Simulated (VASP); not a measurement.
# NaCrF3: single point with r2SCAN

Crystal: NaCrF3.

```xyz
5
Lattice="4.2104 0.0000 0.0000 0.0000 4.2104 0.0000 0.0000 0.0000 4.2104" Properties=species:S:1:pos:R:3 pbc="T T T"
Cr    0.0000    0.0000    0.0000
F     2.1052    0.0000    0.0000
F     0.0000    2.1052    0.0000
F     0.0000    0.0000    2.1052
Na    2.1052    2.1052    2.1052
```

```
Program             : VASP 6.6.1
Task                : single point
Functional          : r2SCAN
Potentials or basis : VASP PAW PBE potentials, release 64 (Cr_pv, F, Na_pv)
Cutoff              : 520 eV
k mesh              : 6 × 6 × 6
Occupations         : gaussian, width 0.0172 eV
Spin                : collinear spin, ferromagnetic start
Starting moments    : [4.0, 0.0, 0.0, 0.0, 0.0] μB
```

```json
{
 "Pressure": "-6.0 GPa",
 "Band gap on the k mesh": "zero (filled and empty bands overlap)",
 "Net moment": "4.00 μB per cell",
 "Site moments": "Cr +3.76; F +0.01; Na +0.00 μB",
 "Valence electrons inside the program's atomic spheres": "Cr 10.45; F 6.11; Na 5.97"
}
```

Levels at points of the mesh, in eV from the Fermi level:
Spin up:
| k point | band 18 | band 19 | band 20 | band 21 | band 22 | band 23 | band 24 | band 25 | band 26 | band 27 |
| --- | --- | --- | --- | --- | --- | --- | --- | --- | --- | --- |
| (0.00, 0.00, 0.00) | -6.47 | -2.33 | -2.33 | -2.33 | -0.76 | -0.76 | -0.05 | 1.68 | 7.12 | 7.46 |
| (0.50, 0.00, 0.00) | -6.51 | -2.31 | -1.81 | -1.81 | -0.75 | 0.07 | 1.67 | 2.67 | 3.28 | 8.62 |
| (0.50, 0.50, 0.00) | -6.12 | -1.80 | -1.80 | -1.47 | -0.38 | 1.17 | 1.68 | 4.35 | 4.75 | 4.75 |
| (0.50, 0.50, 0.50) | -6.11 | -1.47 | -1.47 | -1.47 | 1.17 | 1.17 | 1.68 | 4.38 | 6.61 | 6.61 |
Spin down:
```csv
k point,band 16,band 17,band 18,band 19,band 20,band 21
"(0.00, 0.00, 0.00)",-6.43,-6.43,-6.43,0.33,2.56,2.56
"(0.50, 0.00, 0.00)",-6.63,-6.46,-6.46,2.61,2.84,2.88
"(0.50, 0.50, 0.00)",-6.84,-6.84,-6.02,3.09,3.09,3.24
"(0.50, 0.50, 0.50)",-6.01,-6.01,-6.01,3.47,3.47,3.47
```

It took 2.9 min on 1 thread of Intel(R) Xeon(R) Platinum 8275CL CPU @ 3.00GHz (Skylake/Cascade Lake) (shared host), peak memory 0.26 GiB.

Caveat: the cell stands under tension; the PAW data sets were made with another functional, which shifts forces and pressure a little; a cell with one magnetic atom can't hold antiferromagnetic order, which such compounds often take; semilocal functionals often make such compounds metallic where correlation or magnetic order opens a gap, which also shifts bond lengths. With open d or f shells a metallic result of r2SCAN can be an artefact of self-interaction; +U or a hybrid may open a gap.
